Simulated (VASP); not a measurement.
# Ga31O48 (a cell with a defect) in VASP: single point with r2SCAN

Aim: the single point of Ga31O48 (a cell with a defect) with r2SCAN.

Everything below comes from runs of VASP 6.6.1. Logs are shortened: lines on timing, memory, paths and dates and some standing lists are left out, and cuts for length are marked.

## Step 1: The cell of the first run

The cell holds a defect, 79 atoms: a = 10.798 Å, b = 10.798 Å, c = 10.798 Å, α = 55.86°, β = 55.86°, γ = 55.86°.

## Step 2: Single point, r2SCAN

The input, POSCAR:

```
Ga31O48
1.0
    5.0579508900      2.9202093400      9.0826160100
   -5.0579508900      2.9202093400      9.0826160100
    0.0000000000     -5.8404185800      9.0826160400
Ga O
31 48
Direct
    0.4286493600      0.4283302900      0.4285465500
    0.3201261300      0.3197331000      0.3199568600
    0.0726924200      0.0722512200      0.0725305300
    0.1781413700      0.1778723500      0.1780516100
    0.4378442100      0.4368723800      0.9039479200
    0.3271333900      0.3194858300      0.8213148400
    0.0751590100      0.0745512400      0.5678451200
    0.1781865300      0.1791418300      0.6749829800
    0.4372388700      0.9037764100      0.4376639500
    0.3198509400      0.8211163800      0.3269929000
    0.0749432300      0.5676502200      0.0749763000
    0.1795252100      0.6747563900      0.1780199900
    0.4299878000      0.9238381100      0.9293813400
    0.3207178100      0.8250420600      0.8237414000
    0.0703615900      0.5751110300      0.5710179800
    0.1840596700      0.6785183800      0.6760172200
    0.9041839900      0.4374561900      0.4370286100
    0.8214026000      0.3267456600      0.3197549800
    0.5679611100      0.0748090200      0.0747904000
    0.6751865000      0.1777996100      0.1793357100
    0.9294999400      0.4295791300      0.9241031700
    0.8239135200      0.3203371200      0.8252378800
    0.5711316100      0.0700109000      0.5753559900
    0.6761676800      0.1836738500      0.6787747900
    0.9242328500      0.9291478900      0.4298402000
    0.8254186800      0.8235510900      0.3205520600
    0.5754806700      0.5707336600      0.0702514200
    0.6788713700      0.6757935200      0.1839159600
    0.9278207300      0.9274742100      0.9276844900
    0.8229580800      0.8225747800      0.8228039200
    0.6696455800      0.6692552300      0.6694713000
    0.3727025400      0.2180645500      0.0323971400
    0.2183979000      0.0321778100      0.3725618400
    0.0325334200      0.3723953000      0.2182883500
    0.1210798200      0.2799186100      0.4734969800
    0.4736630300      0.1206899100      0.2801374800
    0.2802929000      0.4732996300      0.1209170500
    0.3752662300      0.2228384500      0.5259597800
    0.2211289000      0.0271933100      0.8750896300
    0.0328892300      0.3738275500      0.7246550100
    0.1267914700      0.2760754700      0.9708514000
    0.4708663300      0.1197486200      0.7782915400
    0.2755557100      0.4739854200      0.6242605000
    0.3742292100      0.7244139100      0.0327351800
    0.2232277500      0.5257311700      0.3751259900
    0.0275923000      0.8748389400      0.2209927600
    0.1201266500      0.7780499900      0.4707436800
    0.4743422100      0.6240332700      0.2754246700
    0.2764385800      0.9706018200      0.1266482500
    0.3634976000      0.7350210400      0.5179295200
    0.2223607100      0.5291921600      0.8747666200
    0.0265974200      0.8770645700      0.7228129800
    0.1240151700      0.7780548500      0.9746590100
    0.4670481500      0.6332578300      0.7874801200
    0.2776605900      0.9732034600      0.6241687800
    0.8752646500      0.2207604700      0.0274206800
    0.7248055700      0.0325203100      0.3740670100
    0.5260980100      0.3748579100      0.2230982000
    0.6243607700      0.2751807600      0.4742209300
    0.9709740000      0.1264345500      0.2762949200
    0.7784044500      0.4704986700      0.1199972600
    0.8749293700      0.2219709100      0.5293821700
    0.7229297900      0.0262512100      0.8773058300
    0.5180696600      0.3631500900      0.7351932000
    0.6243128300      0.2773287300      0.9734266600
    0.9748318900      0.1236467600      0.7782675000
    0.7876826200      0.4666645100      0.6334416000
    0.8774360400      0.7225803600      0.0264491900
    0.7353578800      0.5177053500      0.3633597500
    0.5295519000      0.8745736100      0.2221964400
    0.6336275800      0.7873262300      0.4668772600
    0.9735867300      0.6239654000      0.2775246900
    0.7784333100      0.9744663600      0.1238482700
    0.8741972100      0.7242977800      0.5275774000
    0.7246499900      0.5273068800      0.8740716700
    0.5277054300      0.8738380100      0.7245114600
    0.6270049400      0.7765232800      0.9745252900
    0.9746627900      0.6266035800      0.7767615600
    0.7768912500      0.9743150700      0.6268609300
```

The input, INCAR.step1:

```
PREC = Accurate
ENCUT = 580
ISMEAR = -1
SIGMA = 0.01
LREAL = Auto
LASPH = True
NELM = 120
NBANDS = 390
NELECT = 694.0
GGA = PE
ALGO = Normal
EDIFF = 1E-5
LWAVE = True
LCHARG = False
GGA_COMPAT = False
```

The input, INCAR.step2:

```
PREC = Accurate
ENCUT = 580
EDIFF = 1E-6
ISMEAR = -1
SIGMA = 0.01
LREAL = Auto
LASPH = True
NELM = 120
ALGO = Normal
ISIF = 2
LWAVE = False
LCHARG = True
METAGGA = R2SCAN
LMIXTAU = True
LELF = True
LVHAR = True
NBANDS = 390
NELECT = 694.0
ISTART = 1
GGA_COMPAT = False
```

The input, KPOINTS:

```
regular mesh
0
Gamma
  1 1 1
```

Potentials or basis: VASP PAW PBE potentials, release 64 (Ga_d, O).

Launch:

```console
> cat potpaw_PBE.64/Ga_d/POTCAR potpaw_PBE.64/O/POTCAR > POTCAR
> cp INCAR.step1 INCAR
> mpirun -np 1 vasp_gam > vasp.out
> cp INCAR.step2 INCAR
> mpirun -np 1 vasp_gam > vasp.out
```

OUTCAR:

```text
PREC = Accurate
   ENCUT = 580
   EDIFF = 1E-6
   ISMEAR = -1
   LREAL = Auto
   LASPH = True
   NELM = 120
   ISIF = 2
   METAGGA = R2SCAN
   NELECT = 694.0
   ISTART = 1

 ion  position               nearest neighbor table
   1  0.429  0.428  0.429-  43 1.94  48 1.94  59 1.94  45 2.12  38 2.12  58 2.12
   2  0.320  0.320  0.320-  36 1.95  35 1.95  37 1.95  58 2.14  38 2.14  45 2.14
   3  0.073  0.072  0.073-  46 1.95  39 1.95  56 1.95  49 2.10  60 2.10  41 2.10   4 2.88
   4  0.178  0.178  0.178-  34 1.90  33 1.90  32 1.90  41 2.12  60 2.12  49 2.12   3 2.88
   5  0.438  0.437  0.904-  54 1.87  64 1.95  65 1.98  37 2.09  51 2.09  32 2.26   6 2.83
   6  0.327  0.319  0.821-  64 1.95  42 1.96  41 1.97  43 1.98  32 2.12  51 2.14   5 2.83
   7  0.075  0.075  0.568-  33 1.92  62 1.95  52 1.97  35 2.08  55 2.10  66 2.14   8 2.86
   8  0.178  0.179  0.675-  38 1.94  40 1.95  39 1.97  35 2.10  66 2.10  55 2.10   7 2.86
   9  0.437  0.904  0.438-  71 1.87  50 1.95  55 1.98  36 2.08  70 2.09  33 2.26  10 2.83
  10  0.320  0.821  0.327-  50 1.95  47 1.96  49 1.97  48 1.98  33 2.12  70 2.14   9 2.83
  11  0.075  0.568  0.075-  34 1.92  51 1.95  68 1.97  37 2.08  72 2.10  53 2.14  12 2.86
  12  0.180  0.675  0.178-  45 1.94  44 1.95  46 1.97  37 2.10  53 2.10  72 2.10  11 2.86
  13  0.430  0.924  0.929-  42 1.92  77 1.95  49 1.96  44 2.06  76 2.09  39 2.14  14 2.85
  14  0.321  0.825  0.824-  54 1.87  53 1.95  55 1.96  39 2.07  76 2.10  44 2.15  13 2.85
  15  0.070  0.575  0.571-  74 1.93  40 1.96  45 1.96  47 2.07  43 2.11  78 2.12
  16  0.184  0.679  0.676-  50 1.87  51 1.93  52 1.98  43 2.12  78 2.14  47 2.18
  17  0.904  0.437  0.437-  67 1.87  69 1.95  72 1.98  35 2.08  62 2.09  34 2.26  18 2.83
[... 48 lines left out ...]
  66  0.975  0.124  0.778-  29 1.95  22 1.95   8 2.10   7 2.14
  67  0.788  0.467  0.633-  22 1.87  17 1.87  31 1.96
  68  0.877  0.723  0.026-  11 1.97  28 1.98  29 2.09  30 2.10
  69  0.735  0.518  0.363-  28 1.87  18 1.95  17 1.95
  70  0.530  0.875  0.222-  28 1.93  19 1.95   9 2.09  10 2.14
  71  0.634  0.787  0.467-  26 1.87   9 1.87  31 1.96
  72  0.974  0.624  0.278-  26 1.96  17 1.98  11 2.10  12 2.10
  73  0.778  0.974  0.124-  29 1.95  26 1.95  20 2.10  19 2.14
  74  0.874  0.724  0.528-  15 1.93  31 2.06  25 2.09  26 2.10
  75  0.725  0.527  0.874-  27 1.93  31 2.06  21 2.09  22 2.10
  76  0.528  0.874  0.725-  23 1.93  31 2.06  13 2.09  14 2.10
  77  0.627  0.777  0.975-  30 1.95  13 1.95  27 2.12  28 2.14
  78  0.975  0.627  0.777-  30 1.95  21 1.95  15 2.12  16 2.14
  79  0.777  0.974  0.627-  30 1.95  25 1.95  23 2.12  24 2.14

  LATTYP: Found a trigonal (rhomboedric) cell.
 ALAT       =    10.7983518826
 COS(alpha) =     0.5612023825

  Lattice vectors:

 A1 = (   5.0579508900,   2.9202093400,   9.0826160100)
 A2 = (  -5.0579508900,   2.9202093400,   9.0826160100)
 A3 = (   0.0000000000,  -5.8404185800,   9.0826160400)

Analysis of symmetry for initial positions (statically):
=====================================================================
 Subroutine PRICEL returns:
 Original cell was already a primitive cell.

 Routine SETGRP: Setting up the symmetry group for a
 trigonal (rhombohedral) supercell.

 Subroutine GETGRP returns: Found  1 space group operations
 (whereof  1 operations were pure point group operations)
 out of a pool of 12 trial point group operations.

The static configuration has the point symmetry C_1 .

Analysis of symmetry for dynamics (positions and initial velocities):
=====================================================================
 Subroutine PRICEL returns:
 Original cell was already a primitive cell.

 Routine SETGRP: Setting up the symmetry group for a
 trigonal (rhombohedral) supercell.

 Subroutine GETGRP returns: Found  1 space group operations
 (whereof  1 operations were pure point group operations)
 out of a pool of 12 trial point group operations.

The dynamic configuration has the point symmetry C_1 .

[... 204 lines left out ...]

 Found      1 irreducible k-points:

 Following reciprocal coordinates:
            Coordinates               Weight
  0.000000  0.000000  0.000000      1.000000
   k-points           NKPTS =      1   k-points in BZ     NKDIM =      1   number of bands    NBANDS=    390
   number of dos      NEDOS =    301   number of ions     NIONS =     79
   total plane-waves  NPLWV = 729000
   dimension x,y,z NGX =    90 NGY =   90 NGZ =   90
   dimension x,y,z NGXF=   180 NGYF=  180 NGZF=  180
   ions per type =              31  48
   NGX,Y,Z   is equivalent  to a cutoff of  13.86, 13.86, 13.86 a.u.
   NGXF,Y,Z  is equivalent  to a cutoff of  27.71, 27.71, 27.71 a.u.
 SYSTEM =  unknown system
   PREC   = accura    normal or accurate (medium, high low for compatibility)
   ISTART =      1    job   : 0-new  1-cont  2-samecut
   ICHARG =      0    charge: 1-file 2-atom 10-const
   ISPIN  =      1    spin polarized calculation?
   LNONCOLLINEAR =      F non collinear calculations
   LSORBIT =      F    spin-orbit coupling
   LASPH  =      T    aspherical Exc in radial PAW
   ENCUT  =  580.0 eV  42.63 Ry    6.53 a.u.  21.20 21.20 21.20*2*pi/ulx,y,z
   NELM   =    120;   NELMIN=  2; NELMDL=  0     # of ELM steps
   EDIFF  = 0.1E-05   stopping-criterion for ELM
   LREAL  =      T    real-space projection
   EDIFFG = 0.1E-04   stopping-criterion for IOM
   NSW    =      0    number of steps for IOM
   IBRION =     -1    ionic relax: 0-MD 1-quasi-New 2-CG
   NFREE  =      0    steps in history (QN), initial steepest desc. (CG)
   ISIF   =      2    stress and relaxation
   ISYM   =      2    0-nonsym 1-usesym 2-fastsym
   POTIM  = 0.5000    time-step for ionic-motion
   TEBEG  =    0.0;   TEEND  =   0.0 temperature during run
   PSTRESS=    0.0 pullay stress
   NELECT =     694.0000    total number of electrons
   NUPDOWN=      -1.0000    fix difference up-down
   EMIN   =  10.00;   EMAX   =-10.00  energy-range for DOS
   EFERMI =   0.00;   METHOD = LEGACY
   ISMEAR =    -1;   SIGMA  =   0.01  broadening in eV -4-tet -1-fermi 0-gaus
   EFERMI_NEDOS =   21; number of points for ismear=-14 and -15
   IALGO  =     38    algorithm
   IMIX   =      4    mixing-type and parameters
     AMIX     =   0.40;   BMIX     =  1.00
     AMIX_MAG =   1.60;   BMIX_MAG =  1.00
  volume/ion in A,a.u.               =      10.19        68.76
  Fermi-wavevector in a.u.,A,eV,Ry     =   1.558156  2.944489 33.032925  2.427851
  Thomas-Fermi vector in A             =   2.661702
   LORBIT       =      0    0 simple, 1 ext, 2 COOP (PROOUT), +10 PAW based schemes
   METAGGA = R2SCAN    functional components
   LHFCALC =     F    Hartree Fock is set to
   AEXX    =    0.0000 exact exchange contribution
   IVDW    =     0    specifies the selected vdW correction
   LEPSILON=     F    determine dielectric tensor
   LRPA    =     F    only Hartree local field effects (RPA)
 non-spin polarized calculation
  energy-cutoff  :      580.00
  volume of cell :      804.92
 maximum number of plane-waves:     12762
 NGX is ok and might be reduce to    90
   NGX = 43   NGY = 43   NGZ = 43

 number of electron     694.0000006 magnetization

 Free energy of the ion-electron system (eV)
  ---------------------------------------------------
  ext. energy  EPLUGINS =         0.00000000
  ---------------------------------------------------
  free energy    TOTEN  =      -784.39253206 eV

  energy without entropy =     -784.39253206  energy(sigma->0) =     -784.39253206

 E-fermi :   4.2704     XC(G=0): -12.7933

 val. band max:        3.9794122243   @ k =   0.0000   0.0000   0.0000
 cond. band min:       6.6297663209   @ k =   0.0000   0.0000   0.0000
 fundamental gap:      2.6503540965
 Fermi energy:         4.2703683865

 k-point     1 :       0.0000    0.0000    0.0000
  band No.  band energies     occupation
      1     -16.1590      2.00000
      2     -15.4084      2.00000
      3     -15.3710      2.00000
      4     -15.3707      2.00000
      5     -15.3572      2.00000
      6     -15.3552      2.00000
[... 351 lines left out ...]
    358      10.3632      0.00000
    359      10.4449      0.00000
 [bands above 359 left out]

------------------------ aborting loop because EDIFF is reached ----------------------------------------

  FORCE on cell =-STRESS in cart. coord.  units (eV):
  Direction    XX          YY          ZZ          XY          YZ          ZX
  --------------------------------------------------------------------------------------
  -------------------------------------------------------------------------------------
  Total       -7.1045492     -7.1033065      0.3207969     -0.0012613      0.0059951      0.0018641
  in kB      -14.1415272    -14.1390536      0.6385428     -0.0025107      0.0119332      0.0037105
  external PRESSURE =      -9.2140127 kB  Pullay stress =       0.0000000 kB

 VOLUME and BASIS-vectors are now :
 -----------------------------------------------------------------------------
  energy-cutoff  :      580.00
  volume of cell :      804.92
      direct lattice vectors                 reciprocal lattice vectors
     5.057950890  2.920209340  9.082616010     0.098854262  0.057073535  0.036700146
    -5.057950890  2.920209340  9.082616010    -0.098854262  0.057073535  0.036700146
     0.000000000 -5.840418580  9.082616040     0.000000000 -0.114147069  0.036700146

 POSITION                                       TOTAL-FORCE (eV/Angst)
 -----------------------------------------------------------------------------------
      0.00161     -0.00033     11.67594        -0.000262      0.000422     -0.055626
      0.00199     -0.00016      8.71764         0.001784      0.000513      0.073747
      0.00223     -0.00034      1.97523        -0.002387      0.001700      0.075465
      0.00136     -0.00026      4.85071         0.002109      0.000949     -0.047020
      0.00492     -2.72508     16.15493        -0.007053      0.040561     -0.072054
      0.03868     -2.90856     13.33268        -0.005788      0.041212      0.096221
[... 71 lines left out ...]
      1.76047      0.13942     21.59871        -0.000927     -0.001920     -0.011922
     -0.99856      1.45276     21.59907         0.002695      0.000719     -0.013240
 -----------------------------------------------------------------------------------
    total drift:                                0.002325     -0.000486      0.063950

  FREE ENERGIE OF THE ION-ELECTRON SYSTEM (eV)
  ---------------------------------------------------
  free  energy   TOTEN  =      -784.3925320630 eV

  energy  without entropy=     -784.3925320630  energy(sigma->0) =     -784.39253206
```

Wall time 87 min (1 thread of Intel Xeon Platinum 8488C (Sapphire Rapids), shared host); peak memory 1.6 GiB.

What came out:

```
Free energy   : -784.3925 eV
Largest force : 0.285 eV/Å
```

Forces in eV/Å, atoms in the order of the input:
```
Ga   0.000  0.000 -0.056
Ga   0.002  0.001  0.074
Ga  -0.002  0.002  0.075
Ga   0.002  0.001 -0.047
Ga  -0.007  0.041 -0.072
Ga  -0.006  0.041  0.096
Ga  -0.018  0.005  0.067
Ga   0.001 -0.006 -0.086
Ga   0.041 -0.019 -0.071
Ga   0.041 -0.016  0.097
Ga   0.012  0.012  0.068
Ga  -0.004  0.001 -0.086
Ga   0.020 -0.002 -0.068
Ga   0.020  0.028  0.058
Ga   0.015 -0.003  0.083
Ga   0.042  0.005 -0.044
Ga  -0.035 -0.025 -0.073
Ga  -0.034 -0.025  0.100
Ga   0.005 -0.017  0.068
Ga   0.002  0.001 -0.085
Ga  -0.006  0.018 -0.067
Ga  -0.036  0.005  0.057
Ga  -0.003  0.016  0.082
Ga  -0.027  0.037 -0.045
Ga  -0.011 -0.017 -0.068
Ga   0.016 -0.033  0.057
Ga  -0.011 -0.010  0.084
Ga  -0.018 -0.038 -0.043
Ga   0.000  0.000 -0.072
Ga   0.001 -0.001  0.074
Ga  -0.002  0.000 -0.112
O    0.019 -0.008 -0.035
O   -0.018 -0.012 -0.034
O   -0.001  0.021 -0.037
O    0.053 -0.018  0.008
O   -0.011  0.055  0.008
O   -0.042 -0.036  0.008
O   -0.003 -0.012 -0.001
O    0.018 -0.007 -0.013
O   -0.011 -0.021  0.001
O    0.005 -0.022 -0.013
O   -0.003 -0.007 -0.016
O   -0.012 -0.002 -0.025
O   -0.014  0.019  0.000
O   -0.008  0.007 -0.001
O   -0.016 -0.011 -0.013
O   -0.006  0.005 -0.017
O    0.004  0.011 -0.025
O   -0.022  0.007 -0.013
O   -0.273  0.048 -0.058
O   -0.011 -0.024  0.007
O   -0.006 -0.017  0.000
O   -0.004 -0.010  0.015
O   -0.020 -0.071  0.114
O   -0.034 -0.009  0.006
O   -0.002  0.018 -0.015
O    0.025  0.003  0.001
O    0.009  0.006  0.000
O    0.007 -0.009 -0.023
O    0.017  0.015 -0.013
O    0.008  0.002 -0.018
O    0.027  0.000  0.008
O    0.019  0.004  0.002
O    0.096 -0.262 -0.056
O    0.027 -0.024  0.004
O    0.010  0.001  0.013
O    0.070  0.019  0.113
O   -0.013  0.014  0.002
O    0.179  0.213 -0.057
O   -0.014  0.022  0.006
O   -0.052  0.051  0.111
O    0.007  0.035  0.005
O   -0.007  0.007  0.016
O    0.018  0.056  0.007
O    0.040 -0.042  0.008
O   -0.056 -0.014  0.007
O   -0.001  0.001 -0.013
O   -0.001 -0.002 -0.012
O    0.003  0.001 -0.013
```

Levels at points of the mesh, in eV from the Fermi level:
| k point | band 344 | band 345 | band 346 | band 347 | band 348 | band 349 | band 350 | band 351 |
| --- | --- | --- | --- | --- | --- | --- | --- | --- |
| (0.00, 0.00, 0.00) | -0.62 | -0.55 | -0.29 | -0.29 | 2.36 | 5.39 | 5.44 | 5.87 |

Caveat: the k points lie up to 0.75 Å⁻¹ apart; the cell carries a net charge on a neutralising background, which shifts energy and pressure; the cell is charged against a uniform background, so pressure and absolute levels hang on convention; the PAW data sets were made with another functional, which shifts forces and pressure a little.
